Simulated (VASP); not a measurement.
A run of VASP 6.6.1 is set up as follows.

File INCAR:

```
SYSTEM = SiW3
PREC = Accurate ; ENCUT = 450
EDIFF = 1E-7 ; ISMEAR = 0
SIGMA = 0.1 ; LREAL = .FALSE.
LASPH = .TRUE. ; NELM = 120
ALGO = Normal ; ISIF = 2
LWAVE = .FALSE. ; LCHARG = .FALSE.
LDIPOL = .TRUE. ; IDIPOL = 3
DIPOL = 0.5 0.5 0.364 ; GGA = PE
IBRION = 2 ; NSW = 36
EDIFFG = -0.025 ; GGA_COMPAT = .FALSE.
NELMIN = 4 ; NELMDL = -8
```

Contents of KPOINTS:

```
Automatic mesh
0
G
  10 10 1
  0 0 0
```

File POSCAR:

```
SiW3
1.0
    2.7571643582      0.0000000000      0.0000000000
   -0.9190547861      2.5994794860      0.0000000000
    0.0000000000      0.0000000000     19.8562161274
W Si
3 1
Selective dynamics
Direct
    0.5000000000      0.5000000000      0.2014482505  F F F
    0.0000000000      0.0000000000      0.3111437109  F F F
    0.5000000000      0.5000000000      0.4208362799  F F F
    1.0000000000      1.0000000000      0.5216532868  F F T
```

Potentials or basis: VASP PAW PBE potentials, release 64 (W_sv, Si).

Command:

```sh
$ cat potpaw_PBE.64/W_sv/POTCAR potpaw_PBE.64/Si/POTCAR > POTCAR
$ mpirun -np 1 vasp_std > vasp.out
```

What does it give for the energy gained by relaxing?

8.1 meV/atom.

Predict the band gap on the k mesh.

zero (bands 23 and 24 overlap by 1.41 eV).

Step by step:
| step | energy change (eV) | largest force on free atoms (eV/Å) | pressure (GPa) |
| --- | --- | --- | --- |
| 1 | 0.0000 | 0.7390 | 0.10 |
| 2 | -0.0207 | 0.4294 | -0.34 |
| 3 | -0.0323 | 0.0165 | -0.98 |

Caveat: spin-orbit coupling is left out, which moves the levels of the heavy elements.

The PBE relaxation behind this (4 atoms in its input) took 13 min of wall time on one MPI rank of Intel Xeon 8259CL. The host was shared, so the time is rough.
